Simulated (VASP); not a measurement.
A run of VASP 6.6.1:

INCAR

```
SYSTEM = In2SbN
PREC = Accurate
ENCUT = 600
EDIFF = 1E-6
ISMEAR = -1
SIGMA = 0.02
LREAL = .False.
LASPH = .True.
NELM = 120
ALGO = Normal
ISIF = 2
LWAVE = .False.
LCHARG = .True.
GGA = PE
LELF = .True.
LVHAR = .True.
NBANDS = 26
GGA_COMPAT = .False.
```

KPOINTS

```
regular mesh
0
Gamma
  6 6 4
  0 0 0
```

Contents of POSCAR:

```
In2SbN
1.0
    3.9227243676      0.0000000000      0.0000000000
   -1.9613621838      3.3971789544      0.0000000000
    0.0000000000      0.0000000000      7.1796704520
N Sb In
1 1 2
Direct
    0.6666666667      0.3333333333      0.0005517348
    0.3333333333      0.6666666667      0.4788778570
    0.6666666667      0.3333333333      0.7006669618
    0.3333333333      0.6666666667      0.0699034464
```

Potentials or basis: VASP PAW PBE potentials, release 64 (N, Sb, In_d).

Command:

```bash
$ cat potpaw_PBE.64/N/POTCAR potpaw_PBE.64/Sb/POTCAR potpaw_PBE.64/In_d/POTCAR > POTCAR
$ mpirun -np 1 vasp_std > vasp.out
```

Hardware: 1 thread of Intel Xeon 6975P-C, with other jobs on the host.

Task: Estimate the wall time of this run.

Result: Run time: 55 s on 1 thread of Intel Xeon 6975P-C (shared host), peak memory 0.28 GiB. Counts: scf iterations 15, k points 24.
